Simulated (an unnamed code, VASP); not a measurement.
# Al3InN4: VASP beside the unnamed code

```xyz
8
Lattice="4.2848 0.0000 0.0000 0.0000 4.2848 0.0000 0.0000 0.0000 4.2848" Properties=species:S:1:pos:R:3 pbc="T T T"
Al    0.0000    2.1424    0.0000
Al    2.1424    0.0000    0.0000
Al    0.0000    0.0000    2.1424
In    2.1424    2.1424    2.1424
N     0.0000    0.0000    0.0000
N     2.1424    0.0000    2.1424
N     0.0000    2.1424    2.1424
N     2.1424    2.1424    0.0000
```

Alike in both runs: functional PBE; k mesh 6 × 6 × 6; occupations gaussian, width 0.02 eV; no spin polarisation.

The unnamed code relaxed the structure, and its values are those at the end. VASP's run is a single point on that final structure, the one shown.

|  | VASP | unnamed code |
| --- | --- | --- |
| version | VASP 6.6.1 | unnamed code |
| potentials or method | VASP PAW PBE potentials, release 64 (Al, In_d, N) | scalar-relativistic, plane waves, PAW |
| plane-wave cutoff (eV) | 600 | 420 |
| valence electrons in the cell | 42 | 42 |

|  | VASP | unnamed code | unnamed code less VASP |
| --- | --- | --- | --- |
| gap on the k mesh at the Fermi level (eV) | 1.85 | 1.88 | +0.023 |
| least direct gap on the mesh (eV) | 3.07 | 3.09 | +0.016 |
| pressure (GPa) | -0.1 | 0.0 | +0.10 |

How long it took:

- unnamed code: 7.9 s of wall time on 1 thread of an Intel Xeon Platinum 8259CL (Skylake/Cascade Lake), started by `dft run input.yaml --threads 1 --pin off --max-ram 2560MiB --backend cpu --events-out ev --progress --plain --runs-dir out`.

Each time is that of a single run on a host shared with other jobs, which can slow it. The unnamed code's time covers its whole relaxation, of 2 steps. The unnamed code was a development build.
